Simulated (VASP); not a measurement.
Li2Y: single point with PBE

The system is Li2Y.

```
CELL_PARAMETERS angstrom
-2.01484 2.01484 3.30455
2.01484 -2.01484 3.30455
2.01484 2.01484 -3.30455
ATOMIC_POSITIONS crystal
Li 0.59300 0.59300 0.00000
Li 0.40700 0.40700 0.00000
Y 0.00000 0.00000 0.00000
```

```
Program                : VASP 6.6.1
Task                   : single point
Functional             : PBE
Potentials or basis    : VASP PAW PBE potentials, release 64 (Li_sv, Y_sv)
Cutoff                 : 520 eV
k mesh                 : 6 × 6 × 6
Occupations            : gaussian, width 0.1 eV
Spin                   : no spin polarisation
Dipole correction      : no
Further INCAR settings : ALGO = Normal; EDIFF = 1e-06; NBANDS = 16
```

| Property | Result |
| --- | --- |
| Largest force | 7.980 eV/Å |
| Band gap on the k mesh | zero (an odd number of electrons rules out a gap without spin polarisation) |

Forces in eV/Å, atoms in the order of the input:
```
Li   0.000  0.000  7.980
Li   0.000  0.000 -7.980
Y    0.000  0.000  0.000
```

Levels at points of the mesh, in eV from the Fermi level:
| k point | band 6 | band 7 | band 8 | band 9 | band 10 | band 11 | band 12 | band 13 |
| --- | --- | --- | --- | --- | --- | --- | --- | --- |
| (0.00, 0.00, 0.00) | -22.42 | -4.30 | 0.77 | 1.02 | 1.35 | 1.35 | 2.77 | 3.61 |
| (0.50, 0.00, 0.00) | -22.42 | -2.83 | -0.42 | -0.05 | 0.18 | 3.26 | 3.42 | 4.24 |
| (0.50, 0.50, 0.00) | -22.51 | -1.10 | -0.86 | -0.73 | 1.41 | 1.94 | 3.39 | 3.50 |
| (0.50, 0.50, 0.50) | -22.45 | -1.59 | -0.84 | -0.13 | 1.88 | 1.88 | 2.97 | 3.30 |

It took 10 s on 1 thread of Intel(R) Xeon(R) 6975P-C (Granite Rapids), on a shared host, peak memory 0.2 GiB.

Caveat: atoms lie so close that the PAW spheres overlap strongly, which falsifies energies and pressures; forces of over 1 eV/Å act on the atoms, so gaps and moduli don't describe the material at rest.
